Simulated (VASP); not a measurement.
Wanted: the native input for a VASP 6.6.1 run.

```
Task                   : single point
Functional             : PBE
Potentials or basis    : VASP PAW PBE potentials, release 64 (Hg, O)
Cutoff                 : 600 eV
k mesh                 : 3 × 3 × 3
Occupations            : gaussian, width 0.15 eV
Spin                   : no spin polarisation
Dipole correction      : no
Further INCAR settings : ALGO = Normal; EDIFF = 1e-06; NBANDS = 39
```

The structure of Hg2O lies in POSCAR:

```
Hg2O
1.0
    5.2498526578      0.0000000000      0.0000000000
    0.0000000000      5.2498526578      0.0000000000
    0.0000000000      0.0000000000      5.2498526578
Hg O
4 2
Direct
    0.2500000000      0.2500000000      0.2500000000
    0.2500000000      0.7500000000      0.7500000000
    0.7500000000      0.7500000000      0.2500000000
    0.7500000000      0.2500000000      0.7500000000
    0.0000000000      0.0000000000      0.0000000000
    0.5000000000      0.5000000000      0.5000000000
```

The cell was generated, and may not be a known phase.

The input as run:

INCAR

```
ALGO = Normal
EDIFF = 1E-6
ENCUT = 600
GGA = PE
GGA_COMPAT = False
ISIF = 2
ISMEAR = 0
LASPH = True
LCHARG = True
LELF = True
LREAL = False
LVHAR = True
LWAVE = False
NBANDS = 39
NELM = 120
PREC = Accurate
SIGMA = 0.15
```

KPOINTS

```
k-points
0
Gamma
  3 3 3
```

Potentials or basis: VASP PAW PBE potentials, release 64 (Hg, O).

Command:

```bash
$ cat potpaw_PBE.64/Hg/POTCAR potpaw_PBE.64/O/POTCAR > POTCAR
$ mpirun -np 1 vasp_std > vasp.out
```

It gave:

```json
{
 "Pressure": "1.1 GPa",
 "Band gap on the k mesh": "zero (filled and empty bands touch)"
}
```

Caveat: the k points lie up to 0.40 Å⁻¹ apart; semilocal functionals underestimate gaps, and a narrow one can read as zero; spin-orbit coupling is left out, which moves the levels of the heavy elements.

Wall time 31 s on 1 thread of Intel(R) Xeon(R) Processor (Emerald Rapids) (shared host), peak memory 0.25 GiB.
